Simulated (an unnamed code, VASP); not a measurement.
Two plane-wave programs on CsI

INCAR

```
ALGO = Normal
EDIFF = 1E-6
ENCUT = 500
GGA = PE
GGA_COMPAT = False
ISIF = 2
ISMEAR = 0
LASPH = True
LCHARG = True
LELF = True
LREAL = False
LVHAR = True
LWAVE = False
NBANDS = 15
NELM = 120
PREC = Accurate
SIGMA = 0.05
```

File KPOINTS:

```
k-points
0
Gamma
  6 6 6
```

The input POSCAR:

```
CsI
1.0
    0.0000000000      3.9050812520      3.9050812520
    3.9050812520      0.0000000000      3.9050812520
    3.9050812520      3.9050812520      0.0000000000
Cs I
1 1
Direct
    0.0000000000      0.0000000000      0.0000000000
    0.5109036459      0.4787233208      0.5090830446
```

Input for the unnamed code:

```yaml
crystal:
  lattice:
    - [0.0, 3.905081252, 3.905081252]
    - [3.905081252, 0.0, 3.905081252]
    - [3.905081252, 3.905081252, 0.0]
  atoms:
    - { symbol: Cs, position: [0.0, 0.0, 0.0] }
    - { symbol: I, position: [0.5109036459, 0.4787233208, 0.5090830446] }
basis:
  ecutwfc: 500
  fft_grid_basis: typed
kpoints:
  mp_grid: { grid: [6, 6, 6] }
hamiltonian:
  xc: pbe
  pseudopotentials: { kind: paw }
scf:
  occupations: { method: gaussian, width: 0.05 }
output:
  forces: true
  stress: true
  eigenvalues: true
  bader: true
  write_density: true
  volumetric_format: npy
```

Alike in both runs: task single point; functional PBE; k mesh 6 × 6 × 6; occupations gaussian, width 0.05 eV; no spin polarisation.

|  | VASP | unnamed code |
| --- | --- | --- |
| version | VASP 6.6.1 | unnamed code |
| potentials or method | VASP PAW PBE potentials, release 64 (Cs_sv, I), cutoff 500 eV | scalar-relativistic, plane waves, PAW |
| valence electrons in the cell | 16 | 26 |

VASP gave:

| Quantity | Value |
| --- | --- |
| gap on the k mesh at the Fermi level (eV) | 3.90 |
| pressure (GPa) | 0.2 |
| rms of the force components (eV/Å) | 0.045 |

Q: What did the unnamed code give for the same quantities?

A: gap on the k mesh at the Fermi level (eV): 3.91; pressure (GPa): 0.2; rms of the force components (eV/Å): 0.044.

Atom by atom the forces differ by 0.001 eV/Å (rms over components). VASP's potentials hold 16 valence electrons a cell and the unnamed code's 26, so a difference there can come from the potentials and not from the codes.

Spin-orbit coupling is off throughout.

Cost of the runs:

- unnamed code: 56 s of wall time on 1 thread of an Arm Neoverse N1, started by `dft run input.yaml --threads 1 --pin off --max-ram 2560MiB --backend cpu --events-out ev --progress --plain --runs-dir out`.

Each time is that of a single run on a host shared with other jobs, which can slow it. A run may also have computed things that aren't shown. The unnamed code was a development build. These times show the scale of the cost.
